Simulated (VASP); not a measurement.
Write the native input for VASP 6.6.1 that does the following.

| Property | Result |
| --- | --- |
| Task | single point |
| Functional | PBE |
| Potentials or basis | VASP PAW PBE potentials, release 64 (In_d, As) |
| Cutoff | 500 eV |
| k mesh | 6 × 6 × 6 |
| Occupations | gaussian, width 0.01 eV |
| Spin | no spin polarisation |
| Dipole correction | no |
| Further INCAR settings | ALGO = Normal; EDIFF = 1e-06; NBANDS = 16 |

The structure of InAs lies in POSCAR:

```
InAs
1.0
    0.0000000000      3.0180000000      3.0180000000
    3.0180000000      0.0000000000      3.0180000000
    3.0180000000      3.0180000000      0.0000000000
In As
1 1
Direct
   -0.0331345262      0.0331345262      0.0331345262
    0.2500000000      0.2500000000      0.2500000000
```

These files were run (other wordings do the same):

INCAR

```
SYSTEM = InAs
PREC = Accurate
ENCUT = 500
EDIFF = 1E-6
ISMEAR = 0
SIGMA = 0.01
LREAL = .False.
LASPH = .True.
NELM = 120
ALGO = Normal
ISIF = 2
LWAVE = .False.
LCHARG = .False.
GGA = PE
NBANDS = 16
GGA_COMPAT = .False.
```

KPOINTS

```
Automatic mesh
0
Gamma
  6 6 6
  0 0 0
```

Potentials or basis: VASP PAW PBE potentials, release 64 (In_d, As).

Command:

```console
$ cat potpaw_PBE.64/In_d/POTCAR potpaw_PBE.64/As/POTCAR > POTCAR
$ mpirun -np 1 vasp_std > vasp.out
```

It gave:

```
Pressure               : 5.3 GPa
Largest force          : 1.571 eV/Å
Band gap on the k mesh : 0.22 eV, direct
```

Caveat: spin-orbit coupling is left out, which moves the levels of the heavy elements; forces of over 1 eV/Å act on the atoms, so gaps and moduli don't describe the material at rest.

It took 30 s on 1 thread of Intel(R) Xeon(R) Platinum 8488C (Sapphire Rapids), with other jobs on the host, peak memory 0.2 GiB.
